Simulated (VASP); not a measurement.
# InP (F-43m) in VASP: notebook

InP is run at these levels: PBE, HSE06; tasks: single point.

Everything below comes from runs of VASP 6.6.1. Logs are shortened: lines on timing, memory, paths and dates and some standing lists are left out, and cuts for length are marked.

### 1 The cell of the first run

Symmetry: F-43m, No. 216, cubic system. Conventional cell: a = 5.908 Å, b = 5.908 Å, c = 5.908 Å, α = 90.00°, β = 90.00°, γ = 90.00°. Within 3.4 Å of In (site symmetry -43m) lie 4 P at 2.56 Å. Within 3.4 Å of P (site symmetry -43m) lie 4 In at 2.56 Å.

### 2 Single point, PBE

File INCAR:

```
  PREC = Accurate
  ENCUT = 500
  EDIFF = 1E-6
  ISMEAR = 0
  SIGMA = 0.01
  LREAL = False
  LASPH = True
  NELM = 120
  ALGO = Normal
  ISIF = 2
  LWAVE = False
  LCHARG = False
  GGA = PE
  NBANDS = 16
  GGA_COMPAT = False
```

File KPOINTS:

```
regular mesh
0
Gamma
  16 16 16
```

File POSCAR:

```
InP
1.0
    0.0000000000      2.9537876348      2.9537876348
    2.9537876348      0.0000000000      2.9537876348
    2.9537876348      2.9537876348      0.0000000000
In P
1 1
Direct
    0.0000000000      0.0000000000      0.0000000000
    0.2500000000      0.2500000000      0.2500000000
```

Potentials or basis: VASP PAW PBE potentials, release 64 (In_d, P).

Run with:

```bash
$ cat potpaw_PBE.64/In_d/POTCAR potpaw_PBE.64/P/POTCAR > POTCAR
$ mpirun -np 1 vasp_std > vasp.out
```

OUTCAR:

```text
PREC = Accurate
   ENCUT = 500
   EDIFF = 1E-6
   ISMEAR = 0
   LREAL = False
   LASPH = True
   NELM = 120
   ISIF = 2
   GGA = PE

 ion  position               nearest neighbor table
   1  0.000  0.000  0.000-   2 2.56   2 2.56   2 2.56   2 2.56
   2  0.250  0.250  0.250-   1 2.56   1 2.56   1 2.56   1 2.56

  LATTYP: Found a face centered cubic cell.
 ALAT       =     5.9075752696

  Lattice vectors:

 A1 = (   0.0000000000,   2.9537876348,   2.9537876348)
 A2 = (   2.9537876348,   0.0000000000,   2.9537876348)
 A3 = (   2.9537876348,   2.9537876348,   0.0000000000)

Analysis of symmetry for initial positions (statically):
=====================================================================
 Subroutine PRICEL returns:
 Original cell was already a primitive cell.

 Routine SETGRP: Setting up the symmetry group for a
 face centered cubic supercell.

 Subroutine GETGRP returns: Found 24 space group operations
 (whereof 24 operations were pure point group operations)
 out of a pool of 48 trial point group operations.

The static configuration has the point symmetry T_d .

Analysis of symmetry for dynamics (positions and initial velocities):
=====================================================================
 Subroutine PRICEL returns:
 Original cell was already a primitive cell.

 Routine SETGRP: Setting up the symmetry group for a
 face centered cubic supercell.

 Subroutine GETGRP returns: Found 24 space group operations
 (whereof 24 operations were pure point group operations)
 out of a pool of 48 trial point group operations.

The dynamic configuration has the point symmetry T_d .

 Subroutine INISYM returns: Found 24 space group operations
 (whereof 24 operations are pure point group operations),
 and found     1 'primitive' translations

----------------------------------------------------------------------------------------

                                     Primitive cell

  volume of cell :      51.5428

  direct lattice vectors                    reciprocal lattice vectors
     0.000000000  2.953787635  2.953787635    -0.169274187  0.169274187  0.169274187
     2.953787635  0.000000000  2.953787635     0.169274187 -0.169274187  0.169274187
     2.953787635  2.953787635  0.000000000     0.169274187  0.169274187 -0.169274187

  length of vectors
     4.177286534  4.177286534  4.177286534     0.293191492  0.293191492  0.293191492

  position of ions in fractional coordinates (direct lattice)
     0.000000000  0.000000000  0.000000000
     0.250000000  0.250000000  0.250000000

  ion indices of the primitive-cell ions
   primitive index   ion index
                 1           1
                 2           2

----------------------------------------------------------------------------------------

 KPOINTS: regular mesh

Automatic generation of k-mesh.
 Grid dimensions read from file:
 generate k-points for:   16   16   16

 Generating k-lattice:

  Cartesian coordinates                     Fractional coordinates (reciprocal lattice)
    -0.010579637  0.010579637  0.010579637     0.062500000  0.000000000  0.000000000
     0.010579637 -0.010579637  0.010579637     0.000000000  0.062500000  0.000000000
     0.010579637  0.010579637 -0.010579637     0.000000000  0.000000000  0.062500000

  Length of vectors
     0.018324468  0.018324468  0.018324468

  Shift w.r.t. Gamma in fractional coordinates (k-lattice)
     0.000000000  0.000000000  0.000000000

 Subroutine IBZKPT returns following result:
 ===========================================

 Found    145 irreducible k-points:

 Following reciprocal coordinates:
            Coordinates               Weight
  0.000000  0.000000  0.000000      1.000000
  0.062500  0.000000  0.000000      8.000000
  0.125000  0.000000  0.000000      8.000000
  0.187500  0.000000  0.000000      8.000000
  0.250000  0.000000  0.000000      8.000000
  0.312500  0.000000  0.000000      8.000000
[... 16 lines left out ...]
 -0.125000  0.062500  0.000000     24.000000
 -0.062500  0.062500  0.000000     12.000000
 [... further k-points ...]
   k-points           NKPTS =    145   k-points in BZ     NKDIM =    145   number of bands    NBANDS=     16
   number of dos      NEDOS =    301   number of ions     NIONS =      2
   total plane-waves  NPLWV =  27000
   dimension x,y,z NGX =    30 NGY =   30 NGZ =   30
   dimension x,y,z NGXF=    60 NGYF=   60 NGZF=   60
   ions per type =               1   1
   NGX,Y,Z   is equivalent  to a cutoff of  11.94, 11.94, 11.94 a.u.
   NGXF,Y,Z  is equivalent  to a cutoff of  23.88, 23.88, 23.88 a.u.
 SYSTEM =  unknown system
   PREC   = accura    normal or accurate (medium, high low for compatibility)
   ISTART =      0    job   : 0-new  1-cont  2-samecut
   ICHARG =      2    charge: 1-file 2-atom 10-const
   ISPIN  =      1    spin polarized calculation?
   LNONCOLLINEAR =      F non collinear calculations
   LSORBIT =      F    spin-orbit coupling
   LASPH  =      T    aspherical Exc in radial PAW
   ENCUT  =  500.0 eV  36.75 Ry    6.06 a.u.   7.62  7.62  7.62*2*pi/ulx,y,z
   NELM   =    120;   NELMIN=  2; NELMDL= -5     # of ELM steps
   EDIFF  = 0.1E-05   stopping-criterion for ELM
   LREAL  =      F    real-space projection
   EDIFFG = 0.1E-04   stopping-criterion for IOM
   NSW    =      0    number of steps for IOM
   IBRION =     -1    ionic relax: 0-MD 1-quasi-New 2-CG
   NFREE  =      0    steps in history (QN), initial steepest desc. (CG)
   ISIF   =      2    stress and relaxation
   ISYM   =      2    0-nonsym 1-usesym 2-fastsym
   POTIM  = 0.5000    time-step for ionic-motion
   TEBEG  =    0.0;   TEEND  =   0.0 temperature during run
   PSTRESS=    0.0 pullay stress
   NELECT =      18.0000    total number of electrons
   NUPDOWN=      -1.0000    fix difference up-down
   EMIN   =  10.00;   EMAX   =-10.00  energy-range for DOS
   EFERMI =   0.00;   METHOD = LEGACY
   ISMEAR =     0;   SIGMA  =   0.01  broadening in eV -4-tet -1-fermi 0-gaus
   EFERMI_NEDOS =   21; number of points for ismear=-14 and -15
   IALGO  =     38    algorithm
   IMIX   =      4    mixing-type and parameters
     AMIX     =   0.40;   BMIX     =  1.00
     AMIX_MAG =   1.60;   BMIX_MAG =  1.00
  volume/ion in A,a.u.               =      25.77       173.91
  Fermi-wavevector in a.u.,A,eV,Ry     =   1.152860  2.178589 18.083301  1.329085
  Thomas-Fermi vector in A             =   2.289508
   LORBIT       =      0    0 simple, 1 ext, 2 COOP (PROOUT), +10 PAW based schemes
   GGA     = PE    functional components
   LHFCALC =     F    Hartree Fock is set to
   AEXX    =    0.0000 exact exchange contribution
   IVDW    =     0    specifies the selected vdW correction
   LEPSILON=     F    determine dielectric tensor
   LRPA    =     F    only Hartree local field effects (RPA)
 non-spin polarized calculation
 Gauss-broadening in eV      SIGMA  =   0.01
  energy-cutoff  :      500.00
  volume of cell :       51.54
 maximum number of plane-waves:      1363
   NGX = 15   NGY = 15   NGZ = 15

 number of electron      17.9999996 magnetization

 Free energy of the ion-electron system (eV)
  ---------------------------------------------------
  ext. energy  EPLUGINS =         0.00000000
  ---------------------------------------------------
  free energy    TOTEN  =        -8.40167584 eV

  energy without entropy =       -8.40167584  energy(sigma->0) =       -8.40167584

 E-fermi :   4.9807     XC(G=0):  -9.1788

 val. band max:        4.9306461390   @ k =   0.0000   0.0000   0.0000
 cond. band min:       5.5136375538   @ k =   0.0000   0.0000   0.0000
 fundamental gap:      0.5829914148
 Fermi energy:         4.9807361101

 k-point     1 :       0.0000    0.0000    0.0000
  band No.  band energies     occupation
      1      -9.2078      2.00000
      2      -9.2078      2.00000
      3      -9.2078      2.00000
      4      -9.0672      2.00000
      5      -9.0672      2.00000
      6      -6.4263      2.00000
[... 8 lines left out ...]
     15      14.3432      0.00000
     16      14.3432      0.00000

 k-point     2 :       0.0625    0.0000    0.0000
  band No.  band energies     occupation
      1      -9.2122      2.00000
      2      -9.2059      2.00000
      3      -9.2059      2.00000
      4      -9.0672      2.00000
      5      -9.0672      2.00000
      6      -6.3829      2.00000
[... 8 lines left out ...]
     15      14.1061      0.00000
     16      14.1061      0.00000

 k-point     3 :       0.1250    0.0000    0.0000
  band No.  band energies     occupation
      1      -9.2248      2.00000
      2      -9.2009      2.00000
      3      -9.2009      2.00000
      4      -9.0671      2.00000
      5      -9.0671      2.00000
      6      -6.2546      2.00000
[... 8 lines left out ...]
     15      13.7200      0.00000
     16      14.1775      0.00000

 k-point     4 :       0.1875    0.0000    0.0000
  band No.  band energies     occupation
      1      -9.2432      2.00000
      2      -9.1938      2.00000
      3      -9.1938      2.00000
      4      -9.0664      2.00000
      5      -9.0664      2.00000
      6      -6.0480      2.00000
[... 8 lines left out ...]
     15      13.4766      0.00000
     16      14.2975      0.00000

 k-point     5 :       0.2500    0.0000    0.0000
  band No.  band energies     occupation
      1      -9.2641      2.00000
      2      -9.1862      2.00000
      3      -9.1862      2.00000
      4      -9.0647      2.00000
      5      -9.0647      2.00000
      6      -5.7755      2.00000
[... 8 lines left out ...]
     15      13.4989      0.00000
     16      14.0216      0.00000

 k-point     6 :       0.3125    0.0000    0.0000
  band No.  band energies     occupation
      1      -9.2845      2.00000
      2      -9.1798      2.00000
      3      -9.1798      2.00000
      4      -9.0619      2.00000
      5      -9.0619      2.00000
      6      -5.4591      2.00000
[... 8 lines left out ...]
     15      13.8263      0.00000
     16      13.8263      0.00000
[... 267 lines left out ...]
 k-point    21 :      -0.2500    0.0625    0.0000
  band No.  band energies     occupation
      1      -9.2739      2.00000
      2      -9.1837      2.00000
      3      -9.1804      2.00000
      4      -9.0676      2.00000
      5      -9.0608      2.00000
      6      -5.6393      2.00000
[... 8 lines left out ...]
     15      13.8933      0.00000
     16      14.4144      0.00000

 k-point    22 :      -0.1875    0.0625    0.0000
  band No.  band energies     occupation
      1      -9.2538      2.00000
      2      -9.1913      2.00000
      3      -9.1871      2.00000
      4      -9.0692      2.00000
      5      -9.0631      2.00000
      6      -5.9278      2.00000
[... 8 lines left out ...]
     15      13.7192      0.00000
     16      14.6090      0.00000

 k-point    23 :      -0.1250    0.0625    0.0000
  band No.  band energies     occupation
      1      -9.2350      2.00000
      2      -9.1986      2.00000
      3      -9.1944      2.00000
      4      -9.0693      2.00000
      5      -9.0647      2.00000
      6      -6.1568      2.00000
[... 8 lines left out ...]
     15      13.7870      0.00000
     16      14.5552      0.00000

 k-point    24 :      -0.0625    0.0625    0.0000
  band No.  band energies     occupation
      1      -9.2203      2.00000
      2      -9.2039      2.00000
      3      -9.2012      2.00000
      4      -9.0684      2.00000
      5      -9.0660      2.00000
      6      -6.3112      2.00000
[... 8 lines left out ...]
     15      13.9677      0.00000
     16      14.0758      0.00000

 [... further k-points ...]
[... 5 lines left out ...]
  --------------------------------------------------------------------------------------
  -------------------------------------------------------------------------------------
  Total        0.5184324      0.5184324      0.5184324     -0.0000000      0.0000000     -0.0000000
  in kB       16.1151718     16.1151718     16.1151718     -0.0000000      0.0000000     -0.0000000
  external PRESSURE =      16.1151718 kB  Pullay stress =       0.0000000 kB

 VOLUME and BASIS-vectors are now :
 -----------------------------------------------------------------------------
  energy-cutoff  :      500.00
  volume of cell :       51.54
      direct lattice vectors                 reciprocal lattice vectors
     0.000000000  2.953787635  2.953787635    -0.169274187  0.169274187  0.169274187
     2.953787635  0.000000000  2.953787635     0.169274187 -0.169274187  0.169274187
     2.953787635  2.953787635  0.000000000     0.169274187  0.169274187 -0.169274187

 POSITION                                       TOTAL-FORCE (eV/Angst)
 -----------------------------------------------------------------------------------
      0.00000      0.00000      0.00000         0.000000     -0.000000      0.000000
      1.47689      1.47689      1.47689        -0.000000      0.000000     -0.000000
 -----------------------------------------------------------------------------------
    total drift:                                0.000000      0.000000     -0.000000

  FREE ENERGIE OF THE ION-ELECTRON SYSTEM (eV)
  ---------------------------------------------------
  free  energy   TOTEN  =        -8.4016758376 eV

  energy  without entropy=       -8.4016758376  energy(sigma->0) =       -8.40167584
```

Wall time 81 s (1 thread of Intel Xeon Platinum 8375C at 2.90GHz (Ice Lake), shared host); peak memory 0.25 GiB.

What came out:

```
Free energy            : -8.4017 eV
Pressure               : 1.6 GPa
Band gap on the k mesh : 0.58 eV, direct
```

Levels at points of the mesh, in eV from the valence-band top:
```csv
k point,band 7,band 8,band 9,band 10,band 11,band 12
"(0.00, 0.00, 0.00)",0.00,0.00,0.00,0.58,4.09,4.09
"(0.50, 0.00, 0.00)",-5.60,-0.94,-0.94,1.44,4.81,4.81
"(0.50, 0.50, 0.00)",-5.65,-2.24,-2.24,1.80,2.27,9.07
```

Caveat: spin-orbit coupling is left out, which moves the levels of the heavy elements. Expect the measured gap to be larger: semilocal functionals such as PBE lack the derivative discontinuity.

(Continued in part 2 of 2.)
